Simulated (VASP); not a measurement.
# Te2Pt in VASP: notebook

The runs below take Te2Pt through single point, with PBE+D3(BJ).

All numbers are computed with VASP 6.6.1; they aren't measurements. Logs are shortened: lines on timing, memory, paths and dates and some standing lists are left out, and cuts for length are marked.

## (1) The cell of the first run

The cell holds a slab with vacuum, 3 atoms: a = 4.212 Å, b = 4.212 Å, c = 32.000 Å, α = 90.00°, β = 90.00°, γ = 120.00°.

## (2) Single point, PBE+D3(BJ)

INCAR reads:

```
SYSTEM = Te2Pt
  PREC = Accurate
  ENCUT = 400
  EDIFF = 1E-6
  ISMEAR = 0
  SIGMA = 0.02
  LREAL = .FALSE.
  LASPH = .TRUE.
  NELM = 120
  ALGO = Normal
  ISIF = 2
  LWAVE = .FALSE.
  LCHARG = .FALSE.
  LDIPOL = .TRUE.
  IDIPOL = 3
  DIPOL = 0.5 0.5 0.500
  GGA = PE
  IVDW = 12
  NBANDS = 18
  GGA_COMPAT = .FALSE.
  NELMDL = -8
```

KPOINTS reads:

```
regular mesh
0
G
  9 9 1
  0 0 0
```

POSCAR reads:

```
Te2Pt
1.0
    4.2120000000      0.0000000000      0.0000000000
   -2.1060000000      3.6476990007      0.0000000000
    0.0000000000      0.0000000000     32.0000000000
Pt Te
1 2
Direct
    0.0000000000      0.0000000000      0.5000000000
    0.3333333333      0.6666666667      0.5428750000
    0.6666666667      0.3333333333      0.4571250000
```

Potentials or basis: VASP PAW PBE potentials, release 64 (Pt, Te).

On the command line:

```
$ cat potpaw_PBE.64/Pt/POTCAR potpaw_PBE.64/Te/POTCAR > POTCAR
$ mpirun -np 1 vasp_std > vasp.out
```

OUTCAR:

```text
SYSTEM = Te2Pt
   PREC = Accurate
   ENCUT = 400
   EDIFF = 1E-6
   ISMEAR = 0
   LREAL = .FALSE.
   LASPH = .TRUE.
   NELM = 120
   ISIF = 2
   GGA = PE
   IVDW = 12
   NELMDL = -8
 IVDW          = 12

 ion  position               nearest neighbor table
   1  0.000  0.000  0.500-   2 2.79   3 2.79   2 2.79   3 2.79   3 2.79   2 2.79
   2  0.333  0.667  0.543-   1 2.79   1 2.79   1 2.79   3 3.67   3 3.67   3 3.67
   3  0.667  0.333  0.457-   1 2.79   1 2.79   1 2.79   2 3.67   2 3.67   2 3.67

  LATTYP: Found a hexagonal cell.
 ALAT       =     4.2120000000
 C/A-ratio  =     7.5973409307

  Lattice vectors:

 A1 = (   4.2120000000,   0.0000000000,   0.0000000000)
 A2 = (  -2.1060000000,   3.6476990007,   0.0000000000)
 A3 = (   0.0000000000,   0.0000000000,  32.0000000000)

Analysis of symmetry for initial positions (statically):
=====================================================================
 Subroutine PRICEL returns:
 Original cell was already a primitive cell.

 Routine SETGRP: Setting up the symmetry group for a
 hexagonal supercell.

 Subroutine GETGRP returns: Found 12 space group operations
 (whereof 12 operations were pure point group operations)
 out of a pool of 24 trial point group operations.

The static configuration has the point symmetry D_3d.

Analysis of symmetry for dynamics (positions and initial velocities):
=====================================================================
 Subroutine PRICEL returns:
 Original cell was already a primitive cell.

 Routine SETGRP: Setting up the symmetry group for a
 hexagonal supercell.

 Subroutine GETGRP returns: Found 12 space group operations
 (whereof 12 operations were pure point group operations)
 out of a pool of 24 trial point group operations.

The dynamic configuration has the point symmetry D_3d.

 Subroutine INISYM returns: Found 12 space group operations
 (whereof 12 operations are pure point group operations),
 and found     1 'primitive' translations

----------------------------------------------------------------------------------------

                                     Primitive cell

  volume of cell :     491.6515

  direct lattice vectors                    reciprocal lattice vectors
     4.212000000  0.000000000  0.000000000     0.237416904  0.137072713  0.000000000
    -2.106000000  3.647699001  0.000000000     0.000000000  0.274145427  0.000000000
     0.000000000  0.000000000 32.000000000     0.000000000  0.000000000  0.031250000

  length of vectors
     4.212000000  4.212000000 32.000000000     0.274145427  0.274145427  0.031250000

  position of ions in fractional coordinates (direct lattice)
     0.000000000  0.000000000  0.500000000
     0.333333333  0.666666667  0.542875000
     0.666666667  0.333333333  0.457125000

  ion indices of the primitive-cell ions
   primitive index   ion index
                 1           1
                 2           2
                 3           3

----------------------------------------------------------------------------------------

 KPOINTS: regular mesh

Automatic generation of k-mesh.
 Grid dimensions read from file:
 generate k-points for:    9    9    1

 Generating k-lattice:

  Cartesian coordinates                     Fractional coordinates (reciprocal lattice)
     0.026379656  0.015230301  0.000000000     0.111111111 -0.000000000  0.000000000
     0.000000000  0.030460603  0.000000000     0.000000000  0.111111111  0.000000000
     0.000000000  0.000000000  0.031250000     0.000000000  0.000000000  1.000000000

  Length of vectors
     0.030460603  0.030460603  0.031250000

  Shift w.r.t. Gamma in fractional coordinates (k-lattice)
     0.000000000  0.000000000  0.000000000

 Subroutine IBZKPT returns following result:
 ===========================================

 Found     12 irreducible k-points:

 Following reciprocal coordinates:
            Coordinates               Weight
  0.000000  0.000000  0.000000      1.000000
  0.111111  0.000000  0.000000      6.000000
  0.222222  0.000000  0.000000      6.000000
  0.333333  0.000000  0.000000      6.000000
  0.444444  0.000000  0.000000      6.000000
  0.111111  0.111111  0.000000      6.000000
  0.222222  0.111111  0.000000     12.000000
  0.333333  0.111111  0.000000     12.000000
  0.444444  0.111111  0.000000      6.000000
  0.222222  0.222222  0.000000      6.000000
  0.333333  0.222222  0.000000     12.000000
  0.333333  0.333333  0.000000      2.000000
   k-points           NKPTS =     12   k-points in BZ     NKDIM =     12   number of bands    NBANDS=     18
   number of dos      NEDOS =    301   number of ions     NIONS =      3
   total plane-waves  NPLWV = 164640
   dimension x,y,z NGX =    28 NGY =   28 NGZ =  210
   dimension x,y,z NGXF=    56 NGYF=   56 NGZF=  420
   ions per type =               1   2
   NGX,Y,Z   is equivalent  to a cutoff of  11.05, 11.05, 10.91 a.u.
   NGXF,Y,Z  is equivalent  to a cutoff of  22.10, 22.10, 21.82 a.u.
 SYSTEM =  Te2Pt
   PREC   = accura    normal or accurate (medium, high low for compatibility)
   ISTART =      0    job   : 0-new  1-cont  2-samecut
   ICHARG =      2    charge: 1-file 2-atom 10-const
   ISPIN  =      1    spin polarized calculation?
   LNONCOLLINEAR =      F non collinear calculations
   LSORBIT =      F    spin-orbit coupling
   LASPH  =      T    aspherical Exc in radial PAW
   ENCUT  =  400.0 eV  29.40 Ry    5.42 a.u.   6.87  6.87 52.18*2*pi/ulx,y,z
   NELM   =    120;   NELMIN=  2; NELMDL= -8     # of ELM steps
   EDIFF  = 0.1E-05   stopping-criterion for ELM
   LREAL  =      F    real-space projection
   EDIFFG = 0.1E-04   stopping-criterion for IOM
   NSW    =      0    number of steps for IOM
   IBRION =     -1    ionic relax: 0-MD 1-quasi-New 2-CG
   NFREE  =      0    steps in history (QN), initial steepest desc. (CG)
   ISIF   =      2    stress and relaxation
   ISYM   =      2    0-nonsym 1-usesym 2-fastsym
   POTIM  = 0.5000    time-step for ionic-motion
   TEBEG  =    0.0;   TEEND  =   0.0 temperature during run
   PSTRESS=    0.0 pullay stress
   NELECT =      22.0000    total number of electrons
   NUPDOWN=      -1.0000    fix difference up-down
   EMIN   =  10.00;   EMAX   =-10.00  energy-range for DOS
   EFERMI =   0.00;   METHOD = LEGACY
   ISMEAR =     0;   SIGMA  =   0.02  broadening in eV -4-tet -1-fermi 0-gaus
   EFERMI_NEDOS =   21; number of points for ismear=-14 and -15
   IALGO  =     38    algorithm
   IMIX   =      4    mixing-type and parameters
     AMIX     =   0.40;   BMIX     =  1.00
     AMIX_MAG =   1.60;   BMIX_MAG =  1.00
  volume/ion in A,a.u.               =     163.88      1105.94
  Fermi-wavevector in a.u.,A,eV,Ry     =   0.581206  1.098320  4.596051  0.337800
  Thomas-Fermi vector in A             =   1.625619
   LORBIT       =      0    0 simple, 1 ext, 2 COOP (PROOUT), +10 PAW based schemes
   GGA     = PE    functional components
   LHFCALC =     F    Hartree Fock is set to
   AEXX    =    0.0000 exact exchange contribution
   IVDW    =    12    specifies the selected vdW correction
   LEPSILON=     F    determine dielectric tensor
   LRPA    =     F    only Hartree local field effects (RPA)
 non-spin polarized calculation
 Gauss-broadening in eV      SIGMA  =   0.02
  energy-cutoff  :      400.00
  volume of cell :      491.65
 maximum number of plane-waves:      8958
 NGX is ok and might be reduce to    28
   NGX = 13   NGY = 13   NGZ =105

 dipolmoment           0.000000      0.000000      0.000000 electrons x Angstroem

 number of electron      22.0000001 magnetization

 dipolmoment           0.000000      0.000000     -0.000000 electrons x Angstroem

 Free energy of the ion-electron system (eV)
  ---------------------------------------------------
  ext. energy  EPLUGINS =         0.00000000
  ---------------------------------------------------
  free energy    TOTEN  =       -13.27974542 eV

  energy without entropy =      -13.27974542  energy(sigma->0) =      -13.27974542

 E-fermi :  -2.8998     XC(G=0):  -2.1134

 val. band max:       -3.0080648424   @ k =   0.1111   0.1111   0.0000
 cond. band min:      -2.3236419169   @ k =   0.2222   0.0000   0.0000
 fundamental gap:      0.6844229255
 Fermi energy:        -2.8998219854

 k-point     1 :       0.0000    0.0000    0.0000
  band No.  band energies     occupation
      1     -15.1484      2.00000
      2     -13.4090      2.00000
      3      -7.5088      2.00000
      4      -7.5088      2.00000
      5      -7.3553      2.00000
      6      -5.8095      2.00000
[... 10 lines left out ...]
     17       1.8420      0.00000
     18       2.0896      0.00000

 k-point     2 :       0.1111    0.0000    0.0000
  band No.  band energies     occupation
      1     -15.0415      2.00000
      2     -13.4152      2.00000
      3      -7.5157      2.00000
      4      -7.4498      2.00000
      5      -7.2708      2.00000
      6      -5.9168      2.00000
[... 10 lines left out ...]
     17       2.0131      0.00000
     18       2.1617      0.00000

 k-point     3 :       0.2222    0.0000    0.0000
  band No.  band energies     occupation
      1     -14.7416      2.00000
      2     -13.4391      2.00000
      3      -7.5064      2.00000
      4      -7.2992      2.00000
      5      -7.1080      2.00000
      6      -6.3259      2.00000
[... 10 lines left out ...]
     17       2.5015      0.00000
     18       2.7606      0.00000

 k-point     4 :       0.3333    0.0000    0.0000
  band No.  band energies     occupation
      1     -14.3194      2.00000
      2     -13.4977      2.00000
      3      -7.8045      2.00000
      4      -7.1452      2.00000
      5      -7.0830      2.00000
      6      -6.3714      2.00000
[... 123 lines left out ...]
      4      -7.2819      2.00000
      5      -7.0447      2.00000
      6      -6.3484      2.00000
[... 10 lines left out ...]
     17       3.6010      0.00000
     18       3.6325      0.00000

 k-point    11 :       0.3333    0.2222    0.0000
  band No.  band energies     occupation
      1     -13.7935      2.00000
      2     -13.5966      2.00000
      3      -8.1051      2.00000
      4      -7.2328      2.00000
      5      -6.9710      2.00000
      6      -6.2673      2.00000
[... 10 lines left out ...]
     17       3.9339      0.00000
     18       4.1073      0.00000

 k-point    12 :       0.3333    0.3333    0.0000
  band No.  band energies     occupation
      1     -13.6482      2.00000
      2     -13.6482      2.00000
      3      -8.0429      2.00000
      4      -7.2607      2.00000
      5      -7.2607      2.00000
      6      -6.2253      2.00000
[... 10 lines left out ...]
     17       3.9796      0.00000
     18       4.2042      0.00000

------------------------ aborting loop because EDIFF is reached ----------------------------------------

 vacuum level on the upper side and lower side of the slab       (xc-potential included)        -0.115        -0.115

 Edisp (eV)   -0.92210

 E8    (eV) :    -0.4508

  FORCE on cell =-STRESS in cart. coord.  units (eV):
  Direction    XX          YY          ZZ          XY          YZ          ZX
  --------------------------------------------------------------------------------------
  -------------------------------------------------------------------------------------
  Total      -5.52186    -5.52186    -2.05559    -0.00000     0.00000    -0.00000
  in kB     -17.99444   -17.99444    -6.69868    -0.00000     0.00000    -0.00000
  external pressure =      -14.23 kB  Pullay stress =        0.00 kB

 VOLUME and BASIS-vectors are now :
 -----------------------------------------------------------------------------
  energy-cutoff  :      400.00
  volume of cell :      491.65
      direct lattice vectors                 reciprocal lattice vectors
     4.212000000  0.000000000  0.000000000     0.237416904  0.137072713  0.000000000
    -2.106000000  3.647699001  0.000000000     0.000000000  0.274145427  0.000000000
     0.000000000  0.000000000 32.000000000     0.000000000  0.000000000  0.031250000

 POSITION                                       TOTAL-FORCE (eV/Angst)
 -----------------------------------------------------------------------------------
      0.00000      0.00000     16.00000        -0.000000      0.000000      0.000000
     -0.00000      2.43180     17.37200         0.000000     -0.000000     -0.741948
      2.10600      1.21590     14.62800        -0.000000      0.000000      0.741948
 -----------------------------------------------------------------------------------
    total drift:                               -0.000000     -0.000000      0.000000

  FREE ENERGIE OF THE ION-ELECTRON SYSTEM (eV)
  ---------------------------------------------------
  free  energy   TOTEN  =       -14.2018459534 eV

  energy  without entropy=      -14.2018459534  energy(sigma->0) =      -14.20184595

 vacuum level on the upper side and lower side of the slab         1.850         1.850
```

Wall time 2.1 min (1 thread of Intel Xeon 8481C, shared host); peak memory 0.43 GiB.

Results:

```
Free energy                : -14.2018 eV
Largest force              : 0.742 eV/Å
Band gap on the k mesh     : 0.68 eV (least direct gap 0.74 eV)
Dispersion energy per atom : -0.307 eV
```

Forces on the atoms (eV/Å):
```
Pt   0.000  0.000  0.000
Te   0.000  0.000 -0.742
Te   0.000  0.000  0.742
```

Caveat: spin-orbit coupling is left out, which moves the levels of the heavy elements.

## (3) Single point, PBE+D3(BJ)

This run uses another cell than the first one.

INCAR reads:

```
PREC = Accurate
ENCUT = 400
EDIFF = 1E-6
ISMEAR = 0
SIGMA = 0.02
LREAL = F
LASPH = T
NELM = 120
ALGO = Normal
ISIF = 2
LWAVE = F
LCHARG = T
LDIPOL = T
IDIPOL = 3
DIPOL = 0.5 0.5 0.500
GGA = PE
IVDW = 12
LELF = T
LVHAR = T
LVACPOTAV = T
NBANDS = 18
GGA_COMPAT = F
NELMDL = -8
```

KPOINTS reads:

```
Automatic mesh
0
Gamma
  9 9 1
```

POSCAR reads:

```
Te2Pt
1.0
    4.0530000000      0.0000000000      0.0000000000
   -2.0265000000      3.5100009615      0.0000000000
    0.0000000000      0.0000000000     32.0000000000
Pt Te
1 2
Direct
    0.0000000000      0.0000000000      0.5000000000
    0.3333333333      0.6666666667      0.5428750000
    0.6666666667      0.3333333333      0.4571250000
```

Potentials or basis: VASP PAW PBE potentials, release 64 (Pt, Te).

On the command line:

```
$ cat potpaw_PBE.64/Pt/POTCAR potpaw_PBE.64/Te/POTCAR > POTCAR
$ mpirun -np 1 vasp_std > vasp.out
```

OUTCAR:

```text
PREC = Accurate
   ENCUT = 400
   EDIFF = 1E-6
   ISMEAR = 0
   LREAL = F
   LASPH = T
   NELM = 120
   ISIF = 2
   GGA = PE
   IVDW = 12
   NELMDL = -8
 IVDW          = 12

 ion  position               nearest neighbor table
   1  0.000  0.000  0.500-   2 2.71   3 2.71   2 2.71   3 2.71   3 2.71   2 2.71
   2  0.333  0.667  0.543-   1 2.71   1 2.71   1 2.71   3 3.61   3 3.61   3 3.61
   3  0.667  0.333  0.457-   1 2.71   1 2.71   1 2.71   2 3.61   2 3.61   2 3.61

  LATTYP: Found a hexagonal cell.
 ALAT       =     4.0530000000
 C/A-ratio  =     7.8953861337

  Lattice vectors:

 A1 = (   4.0530000000,   0.0000000000,   0.0000000000)
 A2 = (  -2.0265000000,   3.5100009615,   0.0000000000)
 A3 = (   0.0000000000,   0.0000000000,  32.0000000000)

Analysis of symmetry for initial positions (statically):
=====================================================================
 Subroutine PRICEL returns:
 Original cell was already a primitive cell.

 Routine SETGRP: Setting up the symmetry group for a
 hexagonal supercell.

 Subroutine GETGRP returns: Found 12 space group operations
 (whereof 12 operations were pure point group operations)
[... 163 lines left out ...]
 Fermi energy:        -2.6446020585

 k-point     1 :       0.0000    0.0000    0.0000
  band No.  band energies     occupation
      1     -15.4499      2.00000
      2     -13.4524      2.00000
      3      -7.7209      2.00000
      4      -7.7209      2.00000
      5      -7.6344      2.00000
      6      -5.9496      2.00000
[... 229 lines left out ...]
      5      -7.5511      2.00000
      6      -6.3041      2.00000
[... 10 lines left out ...]
     17       4.5021      0.00000
     18       4.5649      0.00000

------------------------ aborting loop because EDIFF is reached ----------------------------------------

 vacuum level on the upper side and lower side of the slab       (xc-potential included)        -0.129        -0.129

 Edisp (eV)   -1.00064

 E8    (eV) :    -0.4890

  FORCE on cell =-STRESS in cart. coord.  units (eV):
  Direction    XX          YY          ZZ          XY          YZ          ZX
  --------------------------------------------------------------------------------------
  -------------------------------------------------------------------------------------
  Total      -1.63785    -1.63785    -0.20257     0.00000     0.00000     0.00000
  in kB      -5.76434    -5.76434    -0.71293     0.00000     0.00000     0.00000
  external pressure =       -4.08 kB  Pullay stress =        0.00 kB

 VOLUME and BASIS-vectors are now :
 -----------------------------------------------------------------------------
  energy-cutoff  :      400.00
  volume of cell :      455.23
      direct lattice vectors                 reciprocal lattice vectors
     4.053000000  0.000000000  0.000000000     0.246730817  0.142450103  0.000000000
    -2.026500000  3.510000961  0.000000000     0.000000000  0.284900207  0.000000000
     0.000000000  0.000000000 32.000000000     0.000000000  0.000000000  0.031250000

 POSITION                                       TOTAL-FORCE (eV/Angst)
 -----------------------------------------------------------------------------------
      0.00000      0.00000     16.00000        -0.000000      0.000000     -0.000000
     -0.00000      2.34000     17.37200        -0.000000      0.000000     -0.066271
      2.02650      1.17000     14.62800         0.000000      0.000000      0.066271
 -----------------------------------------------------------------------------------
    total drift:                               -0.000000     -0.000000      0.000000

  FREE ENERGIE OF THE ION-ELECTRON SYSTEM (eV)
  ---------------------------------------------------
  free  energy   TOTEN  =       -14.4826297596 eV

  energy  without entropy=      -14.4826297596  energy(sigma->0) =      -14.48262976

 vacuum level on the upper side and lower side of the slab         2.091         2.091
```

Run time: 2.3 min. Hardware: 1 thread of Intel Xeon 8481C, shared host; peak memory 0.45 GiB.

Results:

```yaml
Free_energy: -14.4826 eV
Largest_force: 0.066 eV/Å
Band_gap_on_the_k_mesh: 0.78 eV (least direct gap 0.96 eV)
Dispersion_energy_per_atom: -0.334 eV
Ionisation_potential_of_the_upper_face: 4.85 eV
```

Forces in eV/Å, atoms in the order of the input:
```
Pt   0.000  0.000  0.000
Te   0.000  0.000 -0.066
Te   0.000  0.000  0.066
```

Caveat: spin-orbit coupling is left out, which moves the levels of the heavy elements.
